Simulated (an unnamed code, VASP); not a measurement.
## One calculation of Al36H, two programs

```
Al H
1.0
     5.62884    0.00000    0.00000
    -2.81442    4.87472    0.00000
     0.00000    0.00000   35.90736
Al H
36 1
Direct
  0.16667 0.33333 0.11140
  0.16667 0.83333 0.11140
  0.66667 0.33333 0.11140
  0.66667 0.83333 0.11140
  0.00000 0.00000 0.17574
  0.00000 0.50000 0.17574
  0.50000 0.00000 0.17574
  0.50000 0.50000 0.17574
  0.33333 0.16667 0.24008
  0.33333 0.66667 0.24008
  0.83333 0.16667 0.24008
  0.83333 0.66667 0.24008
  0.00000 0.00000 0.30442
  0.00000 0.50000 0.30442
  0.50000 0.00000 0.30442
  0.50000 0.50000 0.30442
  0.16667 0.33333 0.36825
  0.16667 0.83333 0.36825
  0.66667 0.33333 0.36825
  0.66667 0.83333 0.36825
  0.00000 0.00000 0.43207
  0.00000 0.50000 0.43207
  0.50000 0.00000 0.43207
  0.50000 0.50000 0.43207
  0.33333 0.16667 0.49678
  0.33333 0.66667 0.49678
  0.83333 0.16667 0.49678
  0.83333 0.66667 0.49678
  0.00000 0.00000 0.56112
  0.00000 0.50000 0.56112
  0.50000 0.00000 0.56112
  0.50000 0.50000 0.56112
  0.16667 0.33333 0.62682
  0.16667 0.83333 0.62682
  0.66667 0.33333 0.62682
  0.66667 0.83333 0.62682
  0.25000 0.66667 0.72151
```

Alike in both runs: task single point; functional PBE; dispersion D3(BJ); k mesh 6 × 6 × 1; occupations gaussian, width 0.1 eV; no spin polarisation.

|  | VASP | unnamed code |
| --- | --- | --- |
| version | VASP 6.6.1 | unnamed code |
| potentials or method | VASP PAW PBE potentials, release 64 (Al, H) | scalar-relativistic, plane waves, PAW |
| plane-wave cutoff (eV) | 520 | 420 |
| valence electrons in the cell | 109 | 109 |

```csv
,VASP,unnamed code,unnamed code less VASP
gap on the k mesh at the Fermi level (eV),none,none,-
rms of the force components (eV/Å),0.079,0.079,+0.0001
"work function, face that differs most (eV)",6.21,6.21,-0.001
```

Atom by atom the forces differ by 0.001 eV/Å (rms over components). A gap of «none» marks a metal or a gap that the smearing closes.

Time and hardware:

|  | VASP | unnamed code |
| --- | --- | --- |
| wall time | not given | 112 s |
| run on | 1 core | 2 threads |
| processor | virtual AMD Turin | Intel Xeon Platinum 8259CL (Skylake/Cascade Lake) |
| launch command | `mpirun -np 1 vasp_std > vasp.out` | `dft run input.yaml --threads 2 --pin off --max-ram 6144MiB --backend cpu --events-out ev --progress --plain --runs-dir out` |

Each time is that of a single run on a shared host, so it is rough. A run may also have computed things that aren't shown. The unnamed code was a development build. These times show the scale of the cost.
